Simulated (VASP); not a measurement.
Crystal: GaAs.

```xyz
2
Lattice="0.0000 2.8268 2.8268 2.8268 0.0000 2.8268 2.8268 2.8268 0.0000" Properties=species:S:1:pos:R:3 pbc="T T T"
Ga    0.0000    0.0000    0.0000
As    1.4134    1.4134    1.4134
```

```yaml
Program: VASP 6.6.1
Task: relaxation of cell and atoms
Functional: PBE
Potentials_or_basis: VASP PAW PBE potentials, release 64 (Ga_d, As)
Cutoff: 500 eV
k_mesh: 6 × 6 × 6
Occupations: gaussian, width 0.01 eV
Spin: no spin polarisation
```

At the start: pressure 3.4 GPa; volume 22.59 Å³/atom.

Where does the relaxation end?

Over 3 steps the energy falls by 11.8 meV/atom and the volume is 23.75 Å³/atom (+5.1 %); space group F-43m (No. 216, to 0.1 Å) before and after.

Step by step:
```tsv
step	energy change (eV)	largest force (eV/Å)	pressure (GPa)	volume (Å³)
1	0.0000	0.0000	3.45	45.18
2	-0.0202	0.0000	-1.04	48.43
3	-0.0237	0.0000	-0.02	47.50
```

Final structure:
```
CELL_PARAMETERS angstrom
0.00000 2.87435 2.87435
2.87435 0.00000 2.87435
2.87435 2.87435 0.00000
ATOMIC_POSITIONS crystal
Ga 0.00000 0.00000 0.00000
As 0.25000 0.25000 0.25000
```

The PBE cell relaxation behind this (2 atoms in its input) needed 33 s on one MPI rank of Intel Xeon (Emerald Rapids). The command was `mpirun -np 1 vasp_std > vasp.out`. The host was shared with other jobs.
